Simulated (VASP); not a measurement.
Write the native input for VASP 6.6.1 that does the following.

```
Task                               : single point
Functional                         : HSE06
Potentials or basis                : VASP PAW PBE potentials, release 64 (Mn_pv)
Cutoff                             : 520 eV
k mesh                             : 6 × 6 × 6
Occupations                        : fermi-dirac, width 0.1 eV
Spin                               : no spin polarisation
Dipole correction                  : no
Grid for exact exchange (PRECFOCK) : Normal
Further INCAR settings             : ALGO = Normal; EDIFF = 1e-06; NBANDS = 12
Share of exact exchange            : 0.25
Screening parameter                : 0.2079 1/Å
```

Crystal: Mn.

```
Mn
1.0
     0.00000    1.73825    1.73825
     1.73825    0.00000    1.73825
     1.73825    1.73825    0.00000
Mn
1
Cartesian
  0.0000 0.0000 0.0000
```

This isn't the form of Mn at room conditions, which is a 58-atom cubic cell.

These files were run (other wordings do the same):

POSCAR

```
Mn
1.0
    0.0000000000      1.7382546797      1.7382546797
    1.7382546797      0.0000000000      1.7382546797
    1.7382546797      1.7382546797      0.0000000000
Mn
1
Direct
    0.0000000000      0.0000000000      0.0000000000
```

INCAR.step1

```
PREC = Accurate ; ENCUT = 520
EDIFF = 1E-5 ; ISMEAR = -1
SIGMA = 0.1 ; LREAL = F
LASPH = T ; NELM = 100
ALGO = Normal ; ISIF = 2
LWAVE = T ; GGA = PE
NBANDS = 12
```

INCAR.step2

```
PREC = Accurate ; ENCUT = 520
EDIFF = 1E-6 ; ISMEAR = -1
SIGMA = 0.1 ; LREAL = F
LASPH = T ; NELM = 100
ALGO = Normal ; ISIF = 2
LWAVE = F ; LCHARG = T
GGA = PE ; LHFCALC = T
HFSCREEN = 0.2079 ; PRECFOCK = Normal
LELF = T ; LVHAR = T
ISTART = 1 ; NBANDS = 12
```

KPOINTS

```
regular mesh
0
Gamma
  6 6 6
```

Potentials or basis: VASP PAW PBE potentials, release 64 (Mn_pv).

Launch:

```bash
$ cat potpaw_PBE.64/Mn_pv/POTCAR > POTCAR
$ cp INCAR.step1 INCAR
$ mpirun -np 1 vasp_std > vasp.out
$ cp INCAR.step2 INCAR
$ mpirun -np 1 vasp_std > vasp.out
```

Results of the run:

```json
{"Pressure": "-7.4 GPa", "Band gap on the k mesh": "zero (an odd number of electrons rules out a gap without spin polarisation)"}
```

Caveat: the k points lie up to 0.52 Å⁻¹ apart, too coarse for converged energies and pressures of a metal; the PAW data sets were made with another functional, which shifts forces and pressure a little; the run has no spin polarisation.

It took 9 min on 1 thread of Intel(R) Xeon(R) Platinum 8259CL CPU @ 2.50GHz (Skylake/Cascade Lake), on a shared host, peak memory 0.22 GiB.
